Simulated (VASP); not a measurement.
# ZrHCl4 (P4/mmm) in VASP: notebook, part 2 of 3

VASP 6.6.1. The steps go on from the part before.

**3. Single point, PBE**

This run uses another cell than the first one, of 27.85 Å³/atom.

Contents of INCAR:

```
PREC = Accurate ; ENCUT = 520
EDIFF = 1E-7 ; ISMEAR = 0
SIGMA = 0.1 ; LREAL = False
LASPH = True ; NELM = 60
ALGO = Normal ; ISIF = 2
LWAVE = False ; LCHARG = True
GGA = PE ; LELF = True
LVHAR = True ; NBANDS = 30
```

Contents of KPOINTS:

```
Automatic mesh
0
Gamma
  4 4 4
```

Contents of POSCAR:

```
ZrHCl4
1.0
    4.8922848400      0.0000000000      0.0000000000
    0.0000000000      4.8922848400      0.0000000000
    0.0000000000      0.0000000000      6.9815367700
Zr H Cl
1 1 4
Direct
    0.0000000000      0.0000000000      0.0000000000
    0.5000000000      0.5000000000      0.5000000000
    0.5000000000      0.0000000000      0.7628759100
    0.0000000000      0.5000000000      0.2371240900
    0.5000000000      0.0000000000      0.2371240900
    0.0000000000      0.5000000000      0.7628759100
```

Potentials or basis: VASP PAW PBE potentials, release 64 (Zr_sv, H, Cl).

Run with:

```sh
$ cat potpaw_PBE.64/Zr_sv/POTCAR potpaw_PBE.64/H/POTCAR potpaw_PBE.64/Cl/POTCAR > POTCAR
$ mpirun -np 1 vasp_std > vasp.out
```

OUTCAR:

```text
PREC = Accurate
   ENCUT = 520
   EDIFF = 1E-7
   ISMEAR = 0
   LREAL = False
   LASPH = True
   NELM = 60
   ISIF = 2
   GGA = PE

 ion  position               nearest neighbor table
   1  0.000  0.000  0.000-   3 2.95   4 2.95   5 2.95   6 2.95   4 2.95   6 2.95   3 2.95   5 2.95

   2  0.500  0.500  0.500-
   3  0.500  0.000  0.763-   1 2.95   1 2.95
   4  0.000  0.500  0.237-   1 2.95   1 2.95
   5  0.500  0.000  0.237-   1 2.95   1 2.95
   6  0.000  0.500  0.763-   1 2.95   1 2.95

  LATTYP: Found a simple tetragonal cell.
 ALAT       =     4.8922848400
 C/A-ratio  =     1.4270503453

  Lattice vectors:

 A1 = (   4.8922848400,   0.0000000000,   0.0000000000)
 A2 = (   0.0000000000,   4.8922848400,   0.0000000000)
 A3 = (   0.0000000000,   0.0000000000,   6.9815367700)

Analysis of symmetry for initial positions (statically):
=====================================================================
 Subroutine PRICEL returns:
 Original cell was already a primitive cell.

 Routine SETGRP: Setting up the symmetry group for a
 simple tetragonal supercell.

 Subroutine GETGRP returns: Found 16 space group operations
 (whereof 16 operations were pure point group operations)
 out of a pool of 16 trial point group operations.

The static configuration has the point symmetry D_4h.

Analysis of symmetry for dynamics (positions and initial velocities):
=====================================================================
 Subroutine PRICEL returns:
 Original cell was already a primitive cell.

 Routine SETGRP: Setting up the symmetry group for a
 simple tetragonal supercell.

 Subroutine GETGRP returns: Found 16 space group operations
 (whereof 16 operations were pure point group operations)
 out of a pool of 16 trial point group operations.

The dynamic configuration has the point symmetry D_4h.

 Subroutine INISYM returns: Found 16 space group operations
 (whereof 16 operations are pure point group operations),
 and found     1 'primitive' translations

----------------------------------------------------------------------------------------

                                     Primitive cell

  volume of cell :     167.0992

  direct lattice vectors                    reciprocal lattice vectors
     4.892284840  0.000000000  0.000000000     0.204403471  0.000000000  0.000000000
     0.000000000  4.892284840  0.000000000     0.000000000  0.204403471  0.000000000
     0.000000000  0.000000000  6.981536770     0.000000000  0.000000000  0.143234940

  length of vectors
     4.892284840  4.892284840  6.981536770     0.204403471  0.204403471  0.143234940

  position of ions in fractional coordinates (direct lattice)
     0.000000000  0.000000000  0.000000000
     0.500000000  0.500000000  0.500000000
     0.500000000  0.000000000  0.762875910
     0.000000000  0.500000000  0.237124090
     0.500000000  0.000000000  0.237124090
     0.000000000  0.500000000  0.762875910

  ion indices of the primitive-cell ions
   primitive index   ion index
                 1           1
[... 25 lines left out ...]
     0.000000000  0.000000000  0.000000000

 Subroutine IBZKPT returns following result:
 ===========================================

 Found     18 irreducible k-points:

 Following reciprocal coordinates:
            Coordinates               Weight
  0.000000  0.000000  0.000000      1.000000
  0.250000  0.000000  0.000000      4.000000
  0.500000  0.000000  0.000000      2.000000
  0.250000  0.250000  0.000000      4.000000
  0.500000  0.250000  0.000000      4.000000
  0.500000  0.500000  0.000000      1.000000
[... 10 lines left out ...]
  0.500000  0.250000  0.500000      4.000000
  0.500000  0.500000  0.500000      1.000000
   k-points           NKPTS =     18   k-points in BZ     NKDIM =     18   number of bands    NBANDS=     30
   number of dos      NEDOS =    301   number of ions     NIONS =      6
   total plane-waves  NPLWV =  69984
   dimension x,y,z NGX =    36 NGY =   36 NGZ =   54
   dimension x,y,z NGXF=    72 NGYF=   72 NGZF=  108
   ions per type =               1   1   4
   NGX,Y,Z   is equivalent  to a cutoff of  12.23, 12.23, 12.86 a.u.
   NGXF,Y,Z  is equivalent  to a cutoff of  24.47, 24.47, 25.72 a.u.
 SYSTEM =  unknown system
   PREC   = accura    normal or accurate (medium, high low for compatibility)
   ISTART =      0    job   : 0-new  1-cont  2-samecut
   ICHARG =      2    charge: 1-file 2-atom 10-const
   ISPIN  =      1    spin polarized calculation?
   LNONCOLLINEAR =      F non collinear calculations
   LSORBIT =      F    spin-orbit coupling
   LASPH  =      T    aspherical Exc in radial PAW
   ENCUT  =  520.0 eV  38.22 Ry    6.18 a.u.   9.10  9.10 12.98*2*pi/ulx,y,z
   NELM   =     60;   NELMIN=  2; NELMDL= -5     # of ELM steps
   EDIFF  = 0.1E-06   stopping-criterion for ELM
   LREAL  =      F    real-space projection
   EDIFFG = 0.1E-05   stopping-criterion for IOM
   NSW    =      0    number of steps for IOM
   IBRION =     -1    ionic relax: 0-MD 1-quasi-New 2-CG
   NFREE  =      0    steps in history (QN), initial steepest desc. (CG)
   ISIF   =      2    stress and relaxation
   ISYM   =      2    0-nonsym 1-usesym 2-fastsym
   POTIM  = 0.5000    time-step for ionic-motion
   TEBEG  =    0.0;   TEEND  =   0.0 temperature during run
   PSTRESS=    0.0 pullay stress
   NELECT =      41.0000    total number of electrons
   NUPDOWN=      -1.0000    fix difference up-down
   EMIN   =  10.00;   EMAX   =-10.00  energy-range for DOS
   EFERMI =   0.00;   METHOD = LEGACY
   ISMEAR =     0;   SIGMA  =   0.10  broadening in eV -4-tet -1-fermi 0-gaus
   EFERMI_NEDOS =   21; number of points for ismear=-14 and -15
   IALGO  =     38    algorithm
   IMIX   =      4    mixing-type and parameters
     AMIX     =   0.40;   BMIX     =  1.00
     AMIX_MAG =   1.60;   BMIX_MAG =  1.00
  volume/ion in A,a.u.               =      27.85       187.94
  Fermi-wavevector in a.u.,A,eV,Ry     =   1.024892  1.936764 14.291599  1.050403
  Thomas-Fermi vector in A             =   2.158703
   LORBIT       =      0    0 simple, 1 ext, 2 COOP (PROOUT), +10 PAW based schemes
   GGA     = PE    functional components
   LHFCALC =     F    Hartree Fock is set to
   AEXX    =    0.0000 exact exchange contribution
   IVDW    =     0    specifies the selected vdW correction
   LEPSILON=     F    determine dielectric tensor
   LRPA    =     F    only Hartree local field effects (RPA)
 non-spin polarized calculation
 Gauss-broadening in eV      SIGMA  =   0.10
  energy-cutoff  :      520.00
  volume of cell :      167.10
 maximum number of plane-waves:      4528
   NGX = 19   NGY = 19   NGZ = 25

 number of electron      41.0000012 magnetization

 Free energy of the ion-electron system (eV)
  ---------------------------------------------------
  ext. energy  EPLUGINS =         0.00000000
  ---------------------------------------------------
  free energy    TOTEN  =       -21.99665719 eV

  energy without entropy =      -21.97337587  energy(sigma->0) =      -21.98501653

 E-fermi :   1.0071     XC(G=0):  -7.7863

 val. band max:        1.0016291710   @ k =   0.5000   0.2500   0.2500
 cond. band min:       1.0181025534   @ k =   0.2500   0.0000   0.2500
 fundamental gap:      0.0164733824
 Fermi energy:         1.0070901082

 k-point     1 :       0.0000    0.0000    0.0000
  band No.  band energies     occupation
      1     -50.7526      2.00000
      2     -28.6132      2.00000
      3     -28.5287      2.00000
      4     -28.5287      2.00000
      5     -13.9760      2.00000
      6     -13.5732      2.00000
[... 583 lines left out ...]
     29       8.3559      0.00000
     30       8.3559      0.00000

------------------------ aborting loop because EDIFF is reached ----------------------------------------

  FORCE on cell =-STRESS in cart. coord.  units (eV):
  Direction    XX          YY          ZZ          XY          YZ          ZX
  --------------------------------------------------------------------------------------
  -------------------------------------------------------------------------------------
  Total      -11.2250858    -11.2250858     -7.9914474      0.0000000      0.0000000      0.0000000
  in kB     -107.6281198   -107.6281198    -76.6234190      0.0000000      0.0000000      0.0000000
  external PRESSURE =     -97.2932195 kB  Pullay stress =       0.0000000 kB

 VOLUME and BASIS-vectors are now :
 -----------------------------------------------------------------------------
  energy-cutoff  :      520.00
  volume of cell :      167.10
      direct lattice vectors                 reciprocal lattice vectors
     4.892284840  0.000000000  0.000000000     0.204403471  0.000000000  0.000000000
     0.000000000  4.892284840  0.000000000     0.000000000  0.204403471  0.000000000
     0.000000000  0.000000000  6.981536770     0.000000000  0.000000000  0.143234940

 POSITION                                       TOTAL-FORCE (eV/Angst)
 -----------------------------------------------------------------------------------
      0.00000      0.00000      0.00000        -0.000000      0.000000     -0.000000
      2.44614      2.44614      3.49077        -0.000000      0.000000     -0.000000
      2.44614      0.00000      5.32605        -0.000000     -0.000000      1.051565
      0.00000      2.44614      1.65549        -0.000000      0.000000     -1.051565
      2.44614      0.00000      1.65549         0.000000     -0.000000     -1.051565
      0.00000      2.44614      5.32605         0.000000     -0.000000      1.051565
 -----------------------------------------------------------------------------------
    total drift:                                0.000000     -0.000000      0.000000

  FREE ENERGIE OF THE ION-ELECTRON SYSTEM (eV)
  ---------------------------------------------------
  free  energy   TOTEN  =       -21.9966571865 eV

  energy  without entropy=      -21.9733758700  energy(sigma->0) =      -21.98501653
```

OSZICAR:

```text
N       E                     dE             d eps       ncg     rms          rms(c)
DAV:   1     0.313885444147E+03    0.31389E+03   -0.18265E+04  1080   0.118E+03
DAV:   2     0.851031745237E-01   -0.31380E+03   -0.30489E+03  1370   0.258E+02
DAV:   3    -0.266706044034E+02   -0.26756E+02   -0.26500E+02  1480   0.775E+01
[... 14 lines left out ...]
DAV:  18    -0.219966568627E+02    0.36953E-05   -0.34529E-05  1324   0.890E-03    0.467E-03
DAV:  19    -0.219966577535E+02   -0.89078E-06   -0.17140E-06  1158   0.408E-03    0.651E-03
DAV:  20    -0.219966572876E+02    0.46594E-06   -0.97830E-07   924   0.195E-03    0.319E-03
DAV:  21    -0.219966571814E+02    0.10621E-06   -0.84086E-07   966   0.155E-03    0.367E-04
DAV:  22    -0.219966571865E+02   -0.51550E-08   -0.21781E-08   702   0.628E-04
   1 F= -.21996657E+02 E0= -.21985017E+02  d E =-.232813E-01
```

stdout:

```text
POSCAR found type information on POSCAR ZrH Cl
 POSCAR found :  3 types and       6 ions
 scaLAPACK will be used
 LDA part: xc-table for (Slater+PW92), standard interpolation
 POSCAR, INCAR and KPOINTS ok, starting setup
 FFT: planning ... GRIDC
 FFT: planning ... GRID_SOFT
 FFT: planning ... GRID
 WAVECAR not read
 entering main loop
```

It took 2.2 min on 1 thread of Intel Xeon Platinum 8259CL at 2.50GHz (Skylake/Cascade Lake), shared host; peak memory 0.29 GiB.

Results:

* Free energy: -21.9967 eV
* Pressure: -9.7 GPa
* Largest force: 1.052 eV/Å
* Band gap on the k mesh: zero (an odd number of electrons rules out a gap without spin polarisation)

Forces on the atoms (eV/Å):
```
Zr   0.000  0.000  0.000
H    0.000  0.000  0.000
Cl   0.000  0.000  1.052
Cl   0.000  0.000 -1.052
Cl   0.000  0.000 -1.052
Cl   0.000  0.000  1.052
```

Caveat: the cell stands under tension; an odd number of electrons without spin polarisation forces a metal; a magnetic or distorted state may lie lower.

**4. Single point, PBE**

Contents of INCAR:

```
SYSTEM = ZrHCl4
  PREC = Accurate
  ENCUT = 520
  EDIFF = 1E-7
  ISMEAR = 0
  SIGMA = 0.1
  LREAL = .False.
  LASPH = .True.
  NELM = 80
  ALGO = Normal
  ISIF = 2
  LWAVE = .False.
  LCHARG = .True.
  GGA = PE
  LELF = .True.
  LVHAR = .True.
  NBANDS = 30
```

Contents of KPOINTS:

```
Automatic mesh
0
Gamma
  8 8 6
  0 0 0
```

Contents of POSCAR:

```
ZrHCl4
1.0
    4.3693104146      0.0000000000      0.0000000000
    0.0000000000      4.3693104146      0.0000000000
    0.0000000000      0.0000000000      6.5178499170
Zr H Cl
1 1 4
Direct
    0.0000000000      0.0000000000      0.0000000000
    0.5000000000      0.5000000000      0.5000000000
    0.5000000000      0.0000000000      0.7674140516
    0.0000000000      0.5000000000      0.2325859484
    0.5000000000      0.0000000000      0.2325859484
    0.0000000000      0.5000000000      0.7674140516
```

Run with:

```sh
$ cat potpaw_PBE.64/Zr_sv/POTCAR potpaw_PBE.64/H/POTCAR potpaw_PBE.64/Cl/POTCAR > POTCAR
$ mpirun -np 1 vasp_std > vasp.out
```

Wall time 2.7 min (1 thread of Intel Xeon Platinum 8259CL at 2.50GHz (Skylake/Cascade Lake), shared host); peak memory 0.34 GiB.

The run converged. Its results:

```yaml
Free_energy: -23.8488 eV
Pressure: -0.1 GPa
Band_gap_on_the_k_mesh: zero (an odd number of electrons rules out a gap without spin polarisation)
```

Levels at points of the mesh, in eV from the Fermi level:
| k point | band 18 | band 19 | band 20 | band 21 | band 22 | band 23 |
| --- | --- | --- | --- | --- | --- | --- |
| (0.00, 0.00, 0.00) | -1.87 | -1.87 | -1.59 | -0.72 | 0.41 | 0.83 |
| (0.50, 0.00, 0.00) | -2.82 | -2.54 | -2.00 | 0.18 | 0.37 | 1.26 |
| (0.50, 0.50, 0.00) | -1.88 | -1.22 | -0.88 | -0.87 | 0.59 | 1.96 |
| (0.00, 0.00, 0.50) | -1.98 | -1.96 | -1.96 | 0.23 | 0.42 | 0.49 |
| (0.50, 0.00, 0.50) | -3.31 | -2.97 | -2.95 | 0.43 | 0.55 | 1.33 |
| (0.50, 0.50, 0.50) | -1.94 | -1.16 | -0.95 | 0.06 | 0.64 | 1.17 |

Caveat: an odd number of electrons without spin polarisation forces a metal; a magnetic or distorted state may lie lower.

[end of part 2 of 3]

The gap in the log of VASP goes by the Fermi energy; the results here count the filled bands.